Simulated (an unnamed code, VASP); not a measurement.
## One calculation of PbS, two programs

```
Pb S
1.0
     2.02914   -3.51764    0.00000
     2.02914    3.51764    0.00000
     0.00000    0.00000    7.45777
Pb S
2 2
Direct
  0.00103 0.99897 0.48673
  0.99897 0.00103 0.98673
  0.66715 0.33285 0.69247
  0.33285 0.66715 0.19247
```

Alike in both runs: task single point; functional PBEsol; k mesh 6 × 6 × 4; no spin polarisation.

```csv
,VASP,unnamed code
version,VASP 6.6.1,unnamed code
potentials or method,"VASP PAW PBE potentials, release 64 (Pb_d, S), cutoff 520 eV","plane waves, PAW"
occupations,"gaussian, width 0.01 eV",fixed
valence electrons in the cell,40,40
```

The unnamed code gave:

```
pressure (GPa) : 0.4
```

**Question.** What did VASP give for the same quantities?

**Answer.** Pressure (GPa): 0.3.

VASP's potentials were made for PBE, not for PBEsol.

Spin-orbit coupling is off throughout.
